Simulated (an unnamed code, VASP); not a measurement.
## Two plane-wave programs on TiO2

```
O Ti
1.0
     2.93899    0.00000    0.00000
     0.00000    4.59125    0.00000
     0.00000    0.00000   28.27386
O Ti
12 6
Cartesian
  1.4695 0.8979 7.5000
  1.4695 3.6934 9.2957
  0.0000 1.3978 9.7956
  0.0000 3.1935 11.5914
  1.4695 0.8979 12.0912
  1.4695 3.6934 13.8870
  0.0000 1.3978 14.3869
  0.0000 3.1935 16.1826
  1.4695 0.8979 16.6825
  1.4695 3.6934 18.4782
  0.0000 1.3978 18.9781
  0.0000 3.1935 20.7739
  0.0000 0.0000 8.3979
  1.4695 2.2956 10.6935
  0.0000 0.0000 12.9891
  1.4695 2.2956 15.2847
  0.0000 0.0000 17.5804
  1.4695 2.2956 19.8760
```

Alike in both runs: task single point; functional PBEsol; k mesh 9 × 6 × 1; no spin polarisation.

```csv
,VASP,unnamed code
version,VASP 6.6.1,unnamed code
potentials or method,"VASP PAW PBE potentials, release 64 (O, Ti_sv)","scalar-relativistic, plane waves, PAW"
plane-wave cutoff (eV),520,420
occupations,"gaussian, width 0.01 eV",fixed
valence electrons in the cell,144,144
```

VASP gave:

```
gap on the k mesh at the Fermi level (eV) : 2.06
least direct gap on the mesh (eV)         : 2.06
rms of the force components (eV/Å)        : 0.909
```

**Question.** Estimate the unnamed code's values.

**Answer.** gap on the k mesh at the Fermi level (eV): 2.08; least direct gap on the mesh (eV): 2.08; rms of the force components (eV/Å): 0.919.

VASP's potentials were made for PBE, not for PBEsol.

Cost of the runs:

|  | VASP | unnamed code |
| --- | --- | --- |
| wall time | not given | 47 s |
| run on | 1 core | 2 threads |
| processor | Intel Xeon Platinum 8259CL (Skylake/Cascade Lake) | Arm Neoverse V2 |
| launch command | `mpirun -np 1 vasp_std > vasp.out` | `dft run input.yaml --threads 2 --pin off --max-ram 5120MiB --backend cpu --events-out ev --progress --plain --runs-dir out` |

Each run was timed once on a shared host, so it is rough. A time includes anything else that the run computed. The unnamed code was a development build. These times show the scale of the cost.
